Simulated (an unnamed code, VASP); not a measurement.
# KTe2Cl: VASP beside the unnamed code

INCAR

```
SYSTEM = KTe2Cl
  PREC = Accurate
  ENCUT = 600
  EDIFF = 1E-6
  ISMEAR = 0
  SIGMA = 0.1
  LREAL = .FALSE.
  LASPH = .TRUE.
  NELM = 80
  ALGO = Normal
  ISIF = 3
  LWAVE = .FALSE.
  LCHARG = .FALSE.
  GGA = PE
  IBRION = 2
  NSW = 90
  EDIFFG = -0.04
```

The input KPOINTS:

```
Automatic mesh
0
G
  6 6 4
  0 0 0
```

The input POSCAR:

```
KTe2Cl
1.0
    5.5432075300      0.0000000000      0.0000000000
   -2.7716037700      4.8005585400      0.0000000000
    0.0000000000      0.0000000000      5.0880565600
K Te Cl
1 2 1
Direct
    0.0000000000      0.0000000000      0.5000000000
    0.3333333300      0.6666666700      0.5000000000
    0.6666666700      0.3333333300      0.5000000000
    0.0000000000      0.0000000000      0.0000000000
```

Input for the unnamed code:

```yaml
crystal:
  lattice:
    - [5.54320753, 0.0, 0.0]
    - [-2.77160377, 4.80055854, 0.0]
    - [0.0, 0.0, 5.08805656]
  atoms:
    - { symbol: K, position: [0.0, 0.0, 0.5] }
    - { symbol: Te, position: [0.33333333, 0.66666667, 0.5] }
    - { symbol: Te, position: [0.66666667, 0.33333333, 0.5] }
    - { symbol: Cl, position: [0.0, 0.0, 0.0] }
basis:
  ecutwfc: 420
kpoints:
  mp_grid: { grid: [6, 6, 4] }
hamiltonian:
  xc: pbe
scf:
  occupations: { method: gaussian, width: 0.1 }
  lower_state_search: "off"
output:
  forces: true
  stress: true
  eigenvalues: true
relax:
  adjacent_minimum: "off"
  f_tol: 0.04
  max_steps: 70
  cell: { stress_tol: 0.4 }
```

Alike in both runs: task relaxation of cell and atoms; functional PBE; k mesh 6 × 6 × 4; occupations gaussian, width 0.1 eV; no spin polarisation.

|  | VASP | unnamed code |
| --- | --- | --- |
| version | VASP 6.6.1 | unnamed code |
| potentials or method | VASP PAW PBE potentials, release 64 (K_sv, Te, Cl), cutoff 600 eV | scalar-relativistic, plane waves, PAW |
| valence electrons in the cell | 28 | 48 |

VASP gave:

* gap on the k mesh at the Fermi level, each at its own relaxed structure (eV): none
* relaxed volume (Å³/atom): 41.73
* relaxed cell length with the largest relative difference (Å): 5.774

Q: What did the unnamed code give for the same quantities?

A: gap on the k mesh at the Fermi level, each at its own relaxed structure (eV): none; relaxed volume (Å³/atom): 41.54; relaxed cell length with the largest relative difference (Å): 5.752.

A gap of «none» marks a metal or a gap that the smearing closes. VASP's potentials hold 28 valence electrons a cell and the unnamed code's 48, so a difference there can come from the potentials and not from the codes.

Spin-orbit coupling is off throughout. Noted on VASP's run: the volume moved by over 15 %.

Cost of the runs:

|  | VASP | unnamed code |
| --- | --- | --- |
| wall time | not given | 61 s |
| run on | 1 core | 1 thread |
| processor | Intel Xeon Platinum 8488C (Sapphire Rapids) | Arm Neoverse N1 |
| launch command | `mpirun -np 1 vasp_std > vasp.out` | `dft run input.yaml --threads 1 --pin off --max-ram 2048MiB --backend cpu --events-out ev --progress --plain --runs-dir out` |

Each run was timed once on a host shared with other jobs, which can slow it. The unnamed code's time covers its whole relaxation, of 6 steps. The unnamed code was a development build. These times show the scale of the cost.
